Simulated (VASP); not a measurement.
Co: single point with r2SCAN

Crystal: Co.

```
Co
1.0
     2.49571    0.00000    0.00000
    -1.24786    2.16135    0.00000
     0.00000    0.00000    4.06150
Co
2
Direct
  0.33333 0.66667 0.25000
  0.66667 0.33333 0.75000
```

| Property | Result |
| --- | --- |
| Program | VASP 6.6.1 |
| Task | single point |
| Functional | r2SCAN |
| Potentials or basis | VASP PAW PBE potentials, release 64 (Co) |
| Cutoff | 520 eV |
| k mesh | 18 × 18 × 10 |
| Occupations | gaussian, width 0.1 eV |
| Spin | collinear spin, ferromagnetic start |
| Starting moments | [2.09, 2.09] μB |
| Dipole correction | no |
| Further INCAR settings | ALGO = Normal; EDIFF = 1e-06; NBANDS = 20 |

```
Pressure                                              : -6.4 GPa
Net moment                                            : 3.54 μB per cell
Site moments                                          : Co +1.84 μB
Valence electrons inside the program's atomic spheres : Co 8.28
```

Stress tensor (GPa, compression positive):
```
-6.32  0.00  0.00
 0.00 -6.32  0.00
 0.00  0.00 -6.53
```

Levels at points of the mesh, in eV from the Fermi level:
Spin up:
| k point | band 8 | band 9 | band 10 | band 11 | band 12 | band 13 | band 14 | band 15 |
| --- | --- | --- | --- | --- | --- | --- | --- | --- |
| (0.00, 0.00, 0.00) | -2.74 | -2.74 | -1.69 | -1.69 | -0.30 | 5.98 | 22.67 | 25.18 |
| (0.50, 0.00, 0.00) | -1.51 | -1.49 | -1.37 | 0.85 | 2.99 | 9.64 | 10.39 | 12.60 |
| (0.00, 0.00, 0.50) | -3.42 | -1.99 | -1.99 | -1.99 | -1.99 | 14.99 | 14.99 | 23.44 |
| (0.50, 0.00, 0.50) | -1.81 | -1.43 | -1.43 | 1.40 | 1.40 | 7.03 | 7.03 | 18.76 |
Spin down:
| k point | band 5 | band 6 | band 7 | band 8 | band 9 | band 10 |
| --- | --- | --- | --- | --- | --- | --- |
| (0.00, 0.00, 0.00) | -0.85 | -0.84 | -0.48 | -0.47 | 0.04 | 0.04 |
| (0.50, 0.00, 0.00) | -1.03 | -0.95 | -0.61 | 1.39 | 1.53 | 1.55 |
| (0.00, 0.00, 0.50) | -0.91 | -0.91 | -0.91 | -0.91 | 0.92 | 0.92 |
| (0.50, 0.00, 0.50) | 0.02 | 0.02 | 0.13 | 0.13 | 1.48 | 1.48 |

It took 4.6 min on 1 thread of Intel(R) Xeon(R) 6975P-C (Granite Rapids), on a shared host, peak memory 0.25 GiB.

Caveat: the cell stands under tension; the PAW data sets were made with another functional, which shifts forces and pressure a little.
